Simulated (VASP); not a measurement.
# HfO2 in VASP: further runs

Aim: see how the results for HfO2 move with the level of theory and the settings. Levels: LDA, PBEsol, PBE. Tasks: single point.

Program: VASP 6.6.1. These are calculated values, not measurements. Logs are shortened: lines on timing, memory, paths and dates and some standing lists are left out, and cuts for length are marked.

### Step 1. The cell of the first run

The cell holds a slab with vacuum, 3 atoms: a = 3.196 Å, b = 3.196 Å, c = 29.276 Å, α = 90.00°, β = 90.00°, γ = 120.00°.

### Step 2. Single point, LDA

The input, INCAR:

```
SYSTEM = HfO2
  PREC = Accurate
  ENCUT = 520
  EDIFF = 1E-6
  ISMEAR = -1
  SIGMA = 0.02
  LREAL = .False.
  LASPH = .True.
  NELM = 100
  ALGO = Normal
  ISIF = 2
  LWAVE = .False.
  LCHARG = .False.
  LDIPOL = .True.
  IDIPOL = 3
  DIPOL = 0.5 0.5 0.307
  NBANDS = 18
```

The input, KPOINTS:

```
regular mesh
0
Gamma
  12 12 1
  0 0 0
```

The input, POSCAR:

```
HfO2
1.0
    3.1957007278      0.0000000000      0.0000000000
   -1.5978503639      2.7675580132      0.0000000000
    0.0000000000      0.0000000000     29.2760023432
Hf O
1 2
Direct
    0.0000000000      0.0000000000      0.3074190217
    0.3333333333      0.6666666667      0.3400147975
    0.6666666667      0.3333333333      0.2748232459
```

Potentials or basis: VASP PAW LDA potentials, release 64 (Hf_pv, O).

Run with:

```console
cat potpaw_LDA.64/Hf_pv/POTCAR potpaw_LDA.64/O/POTCAR > POTCAR
mpirun -np 1 vasp_std > vasp.out
```

OUTCAR:

```text
SYSTEM = HfO2
   PREC = Accurate
   ENCUT = 520
   EDIFF = 1E-6
   ISMEAR = -1
   LREAL = .False.
   LASPH = .True.
   NELM = 100
   ISIF = 2

 ion  position               nearest neighbor table
   1  0.000  0.000  0.307-   2 2.08   3 2.08   3 2.08   2 2.08   3 2.08   2 2.08
   2  0.333  0.667  0.340-   1 2.08   1 2.08   1 2.08
   3  0.667  0.333  0.275-   1 2.08   1 2.08   1 2.08

  LATTYP: Found a hexagonal cell.
 ALAT       =     3.1957007278
 C/A-ratio  =     9.1610588215

  Lattice vectors:

 A1 = (   3.1957007278,   0.0000000000,   0.0000000000)
 A2 = (  -1.5978503639,   2.7675580132,   0.0000000000)
 A3 = (   0.0000000000,   0.0000000000,  29.2760023432)

Analysis of symmetry for initial positions (statically):
=====================================================================
 Subroutine PRICEL returns:
 Original cell was already a primitive cell.

 Routine SETGRP: Setting up the symmetry group for a
 hexagonal supercell.

 Subroutine GETGRP returns: Found 12 space group operations
 (whereof  6 operations were pure point group operations)
 out of a pool of 24 trial point group operations.

The static configuration has the point symmetry C_3v.
 The point group associated with its full space group is D_3d.

Analysis of symmetry for dynamics (positions and initial velocities):
=====================================================================
 Subroutine PRICEL returns:
 Original cell was already a primitive cell.

 Routine SETGRP: Setting up the symmetry group for a
 hexagonal supercell.

 Subroutine GETGRP returns: Found 12 space group operations
 (whereof  6 operations were pure point group operations)
 out of a pool of 24 trial point group operations.

The dynamic configuration has the point symmetry C_3v.
 The point group associated with its full space group is D_3d.

 Subroutine INISYM returns: Found 12 space group operations
 (whereof  6 operations are pure point group operations),
 and found     1 'primitive' translations

----------------------------------------------------------------------------------------

                                     Primitive cell

  volume of cell :     258.9254

  direct lattice vectors                    reciprocal lattice vectors
     3.195700728  0.000000000  0.000000000     0.312920416  0.180664686  0.000000000
    -1.597850364  2.767558013  0.000000000     0.000000000  0.361329372  0.000000000
     0.000000000  0.000000000 29.276002343     0.000000000  0.000000000  0.034157669

  length of vectors
     3.195700728  3.195700728 29.276002343     0.361329372  0.361329372  0.034157669

  position of ions in fractional coordinates (direct lattice)
     0.000000000  0.000000000  0.307419022
     0.333333333  0.666666667  0.340014797
     0.666666667  0.333333333  0.274823246

  ion indices of the primitive-cell ions
   primitive index   ion index
                 1           1
                 2           2
                 3           3

----------------------------------------------------------------------------------------

 KPOINTS: regular mesh

Automatic generation of k-mesh.
 Grid dimensions read from file:
 generate k-points for:   12   12    1

 Generating k-lattice:

  Cartesian coordinates                     Fractional coordinates (reciprocal lattice)
     0.026076701  0.015055391  0.000000000     0.083333333 -0.000000000  0.000000000
     0.000000000  0.030110781  0.000000000     0.000000000  0.083333333  0.000000000
     0.000000000  0.000000000  0.034157669     0.000000000  0.000000000  1.000000000

  Length of vectors
     0.030110781  0.030110781  0.034157669

  Shift w.r.t. Gamma in fractional coordinates (k-lattice)
     0.000000000  0.000000000  0.000000000

 Subroutine IBZKPT returns following result:
 ===========================================

 Found     19 irreducible k-points:

 Following reciprocal coordinates:
            Coordinates               Weight
  0.000000  0.000000  0.000000      1.000000
  0.083333 -0.000000  0.000000      6.000000
  0.166667  0.000000  0.000000      6.000000
  0.250000 -0.000000  0.000000      6.000000
  0.333333  0.000000  0.000000      6.000000
  0.416667  0.000000  0.000000      6.000000
[... 11 lines left out ...]
  0.333333  0.250000  0.000000     12.000000
  0.333333  0.333333  0.000000      2.000000
   k-points           NKPTS =     19   k-points in BZ     NKDIM =     19   number of bands    NBANDS=     18
   number of dos      NEDOS =    301   number of ions     NIONS =      3
   total plane-waves  NPLWV = 129024
   dimension x,y,z NGX =    24 NGY =   24 NGZ =  224
   dimension x,y,z NGXF=    48 NGYF=   48 NGZF=  448
   ions per type =               1   2
   NGX,Y,Z   is equivalent  to a cutoff of  12.49, 12.49, 12.72 a.u.
   NGXF,Y,Z  is equivalent  to a cutoff of  24.97, 24.97, 25.44 a.u.
 SYSTEM =  HfO2
   PREC   = accura    normal or accurate (medium, high low for compatibility)
   ISTART =      0    job   : 0-new  1-cont  2-samecut
   ICHARG =      2    charge: 1-file 2-atom 10-const
   ISPIN  =      1    spin polarized calculation?
   LNONCOLLINEAR =      F non collinear calculations
   LSORBIT =      F    spin-orbit coupling
   LASPH  =      T    aspherical Exc in radial PAW
   ENCUT  =  520.0 eV  38.22 Ry    6.18 a.u.   5.94  5.94 54.43*2*pi/ulx,y,z
   NELM   =    100;   NELMIN=  2; NELMDL= -5     # of ELM steps
   EDIFF  = 0.1E-05   stopping-criterion for ELM
   LREAL  =      F    real-space projection
   EDIFFG = 0.1E-04   stopping-criterion for IOM
   NSW    =      0    number of steps for IOM
   IBRION =     -1    ionic relax: 0-MD 1-quasi-New 2-CG
   NFREE  =      0    steps in history (QN), initial steepest desc. (CG)
   ISIF   =      2    stress and relaxation
   ISYM   =      2    0-nonsym 1-usesym 2-fastsym
   POTIM  = 0.5000    time-step for ionic-motion
   TEBEG  =    0.0;   TEEND  =   0.0 temperature during run
   PSTRESS=    0.0 pullay stress
   NELECT =      22.0000    total number of electrons
   NUPDOWN=      -1.0000    fix difference up-down
   EMIN   =  10.00;   EMAX   =-10.00  energy-range for DOS
   EFERMI =   0.00;   METHOD = LEGACY
   ISMEAR =    -1;   SIGMA  =   0.02  broadening in eV -4-tet -1-fermi 0-gaus
   EFERMI_NEDOS =   21; number of points for ismear=-14 and -15
   IALGO  =     38    algorithm
   IMIX   =      4    mixing-type and parameters
     AMIX     =   0.40;   BMIX     =  1.00
     AMIX_MAG =   1.60;   BMIX_MAG =  1.00
  volume/ion in A,a.u.               =      86.31       582.44
  Fermi-wavevector in a.u.,A,eV,Ry     =   0.719710  1.360055  7.047579  0.517982
  Thomas-Fermi vector in A             =   1.808975
   LORBIT       =      0    0 simple, 1 ext, 2 COOP (PROOUT), +10 PAW based schemes
   GGA     = CA    functional components
   LHFCALC =     F    Hartree Fock is set to
   AEXX    =    0.0000 exact exchange contribution
   IVDW    =     0    specifies the selected vdW correction
   LEPSILON=     F    determine dielectric tensor
   LRPA    =     F    only Hartree local field effects (RPA)
 non-spin polarized calculation
  energy-cutoff  :      520.00
  volume of cell :      258.93
 maximum number of plane-waves:      7017
 NGX is ok and might be reduce to    24
   NGX = 11   NGY = 11   NGZ =109

 dipolmoment           0.000000      0.000000     -0.000007 electrons x Angstroem

 number of electron      22.0000000 magnetization

 dipolmoment           0.000000      0.000000      0.000004 electrons x Angstroem

 Free energy of the ion-electron system (eV)
  ---------------------------------------------------
  ext. energy  EPLUGINS =         0.00000000
  ---------------------------------------------------
  free energy    TOTEN  =       -32.21071578 eV

  energy without entropy =      -32.21071578  energy(sigma->0) =      -32.21071578

 E-fermi :  -6.3351     XC(G=0):  -1.9907

 val. band max:       -6.8460225088   @ k =   0.1667   0.1667   0.0000
 cond. band min:      -1.9408612402   @ k =   0.5000  -0.0000   0.0000
 fundamental gap:      4.9051612685
 Fermi energy:        -6.3351097304

 k-point     1 :       0.0000    0.0000    0.0000
  band No.  band energies     occupation
      1     -35.5250      2.00000
      2     -35.0302      2.00000
      3     -35.0302      2.00000
      4     -23.8065      2.00000
      5     -21.6711      2.00000
      6     -10.6216      2.00000
[... 10 lines left out ...]
     17       1.4293      0.00000
     18       1.6883      0.00000

 k-point     2 :       0.0833   -0.0000    0.0000
  band No.  band energies     occupation
      1     -35.5111      2.00000
      2     -35.1026      2.00000
      3     -35.0426      2.00000
      4     -23.6755      2.00000
      5     -21.7549      2.00000
      6     -10.5806      2.00000
[... 10 lines left out ...]
     17       1.5614      0.00000
     18       1.8090      0.00000

 k-point     3 :       0.1667    0.0000    0.0000
  band No.  band energies     occupation
      1     -35.4740      2.00000
      2     -35.2923      2.00000
      3     -35.0764      2.00000
      4     -23.3309      2.00000
      5     -21.9653      2.00000
      6     -10.4686      2.00000
[... 10 lines left out ...]
     17       1.9639      0.00000
     18       2.1761      0.00000

 k-point     4 :       0.2500   -0.0000    0.0000
  band No.  band energies     occupation
      1     -35.5477      2.00000
      2     -35.4118      2.00000
      3     -35.1220      2.00000
      4     -22.9410      2.00000
      5     -22.1584      2.00000
      6     -10.4097      2.00000
[... 270 lines left out ...]
      4     -22.5091      2.00000
      5     -22.1463      2.00000
      6     -10.3451      2.00000
[... 10 lines left out ...]
     17       4.4968      0.00000
     18       4.7743      0.00000

 k-point    18 :       0.3333    0.2500    0.0000
  band No.  band energies     occupation
      1     -35.8145      2.00000
      2     -35.5243      2.00000
      3     -35.2881      2.00000
      4     -22.5085      2.00000
      5     -22.0595      2.00000
      6     -10.3675      2.00000
[... 10 lines left out ...]
     17       4.8220      0.00000
     18       5.7512      0.00000

 k-point    19 :       0.3333    0.3333    0.0000
  band No.  band energies     occupation
      1     -35.6894      2.00000
      2     -35.6894      2.00000
      3     -35.2823      2.00000
      4     -22.2685      2.00000
      5     -22.2685      2.00000
      6      -9.8565      2.00000
[... 10 lines left out ...]
     17       5.3120      0.00000
     18       6.2633      0.00000

------------------------ aborting loop because EDIFF is reached ----------------------------------------

 vacuum level on the upper side and lower side of the slab       (xc-potential included)        -0.007        -0.007

  FORCE on cell =-STRESS in cart. coord.  units (eV):
  Direction    XX          YY          ZZ          XY          YZ          ZX
  --------------------------------------------------------------------------------------
  -------------------------------------------------------------------------------------
  Total       -0.5542683     -0.5542683     -0.3673586      0.0000000      0.0000000      0.0000000
  in kB       -3.4296991     -3.4296991     -2.2731403      0.0000000      0.0000000      0.0000000
  external PRESSURE =      -3.0441795 kB  Pullay stress =       0.0000000 kB

 VOLUME and BASIS-vectors are now :
 -----------------------------------------------------------------------------
  energy-cutoff  :      520.00
  volume of cell :      258.93
      direct lattice vectors                 reciprocal lattice vectors
     3.195700728  0.000000000  0.000000000     0.312920416  0.180664686  0.000000000
    -1.597850364  2.767558013  0.000000000     0.000000000  0.361329372  0.000000000
     0.000000000  0.000000000 29.276002343     0.000000000  0.000000000  0.034157669

 POSITION                                       TOTAL-FORCE (eV/Angst)
 -----------------------------------------------------------------------------------
      0.00000      0.00000      9.00000         0.000000     -0.000000     -0.000000
     -0.00000      1.84504      9.95427         0.000000     -0.000000     -0.168136
      1.59785      0.92252      8.04573        -0.000000      0.000000      0.168136
 -----------------------------------------------------------------------------------
    total drift:                                0.000000      0.000000      0.000132

  FREE ENERGIE OF THE ION-ELECTRON SYSTEM (eV)
  ---------------------------------------------------
  free  energy   TOTEN  =       -32.2107157763 eV

  energy  without entropy=      -32.2107157763  energy(sigma->0) =      -32.21071578

 vacuum level on the upper side and lower side of the slab         1.403         1.403
```

It took 65 s on 1 thread of AMD EPYC 9R45 (Zen 5), shared host; peak memory 0.29 GiB.

Results:

- Free energy: -32.2107 eV
- Largest force: 0.168 eV/Å
- Band gap on the k mesh: 4.91 eV (least direct gap 5.16 eV)

Forces on the atoms (eV/Å):
```
Hf   0.000  0.000  0.000
O    0.000  0.000 -0.168
O    0.000  0.000  0.168
```

Levels at points of the mesh, in eV from the valence-band top:
```
           k point  band 8  band 9  band 10  band 11  band 12  band 13  band 14  band 15
(0.00, 0.00, 0.00)   -3.36   -0.73    -0.22    -0.22     5.19     5.19     5.72     7.67
(0.50, 0.00, 0.00)   -1.79   -1.35    -0.93    -0.43     4.91     6.17     7.34    10.30
```

Caveat: spin-orbit coupling is left out, which moves the levels of the heavy elements.

### Step 3. Single point, PBEsol

This run uses another cell than the first one.

The input, INCAR:

```
SYSTEM = HfO2
PREC = Accurate
ENCUT = 520
EDIFF = 1E-6
ISMEAR = -1
SIGMA = 0.02
LREAL = .False.
LASPH = .True.
NELM = 100
ALGO = Normal
ISIF = 2
LWAVE = .False.
LCHARG = .True.
LDIPOL = .True.
IDIPOL = 3
DIPOL = 0.5 0.5 0.307
GGA = PS
LELF = .True.
LVHAR = .True.
LVACPOTAV = .True.
NBANDS = 18
```

The input, KPOINTS:

```
Automatic mesh
0
Gamma
  12 12 1
  0 0 0
```

The input, POSCAR:

```
HfO2
1.0
    3.2189597972      0.0000000000      0.0000000000
   -1.6094798986      2.7877009582      0.0000000000
    0.0000000000      0.0000000000     29.2760023432
Hf O
1 2
Direct
    0.0000000000      0.0000000000      0.3074190217
    0.3333333333      0.6666666667      0.3403839321
    0.6666666667      0.3333333333      0.2744541113
```

Potentials or basis: VASP PAW PBE potentials, release 64 (Hf_pv, O).

Run with:

```console
cat potpaw_PBE.64/Hf_pv/POTCAR potpaw_PBE.64/O/POTCAR > POTCAR
mpirun -np 1 vasp_std > vasp.out
```

Run time: 71 s. Hardware: 1 thread of AMD EPYC 9R45 (Zen 5), shared host; peak memory 0.36 GiB.

The run converged. Its results:

* Free energy: -31.0133 eV
* Largest force: 0.193 eV/Å
* Band gap on the k mesh: 4.88 eV (least direct gap 5.12 eV)

Forces on the atoms (eV/Å):
```
Hf   0.000  0.000  0.000
O    0.000  0.000 -0.193
O    0.000  0.000  0.193
```

Levels at points of the mesh, in eV from the valence-band top:
| k point | band 8 | band 9 | band 10 | band 11 | band 12 | band 13 | band 14 | band 15 |
| --- | --- | --- | --- | --- | --- | --- | --- | --- |
| (0.00, 0.00, 0.00) | -3.29 | -0.67 | -0.24 | -0.24 | 5.17 | 5.17 | 5.64 | 7.51 |
| (0.50, 0.00, 0.00) | -1.82 | -1.32 | -0.96 | -0.42 | 4.88 | 6.15 | 7.26 | 10.01 |

Caveat: the PAW data sets were made with another functional, which shifts forces and pressure a little; spin-orbit coupling is left out, which moves the levels of the heavy elements.

[end of part 1 of 2]
